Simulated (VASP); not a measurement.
A run of VASP 6.6.1 is set up as follows.

File INCAR:

```
SYSTEM = SbP5
  ALGO = Normal
  EDIFF = 1E-6
  ENCUT = 520
  GGA = PE
  ISIF = 2
  ISMEAR = 0
  LASPH = .True.
  LCHARG = .True.
  LELF = .True.
  LREAL = .False.
  LVHAR = .True.
  LWAVE = .False.
  NBANDS = 24
  NELM = 60
  PREC = Accurate
  SIGMA = 0.1
```

File KPOINTS:

```
k-points
0
Gamma
  12 12 8
  0 0 0
```

The input POSCAR:

```
SbP5
1.0
    5.0401956020      0.0000000000      0.0000000000
   -2.5200978010      4.3649374314      0.0000000000
    0.0000000000      0.0000000000      4.6896550140
Sb P
1 5
Direct
    0.0000000000      0.0000000000      0.0000000000
    0.5000000000      0.0000000000      0.5000000000
    0.5000000000      0.5000000000      0.5000000000
    0.0000000000      0.5000000000      0.5000000000
    0.3333333333      0.6666666667      0.0000000000
    0.6666666667      0.3333333333      0.0000000000
```

Potentials or basis: VASP PAW PBE potentials, release 64 (Sb, P).

Launch:

```console
$ cat potpaw_PBE.64/Sb/POTCAR potpaw_PBE.64/P/POTCAR > POTCAR
$ mpirun -np 1 vasp_std > vasp.out
```

Question: Estimate the band gap on the k mesh.

Answer: Zero (bands 15 and 16 overlap by 2.24 eV).

Question: Predict the pressure.

Answer: -0.2 GPa.

Caveat: spin-orbit coupling is left out, which moves the levels of the heavy elements.

The PBE single point behind this (6 atoms in its input) took 96 s of wall time on one MPI rank of Intel Xeon 6975P-C (Granite Rapids). The host was shared with other jobs.
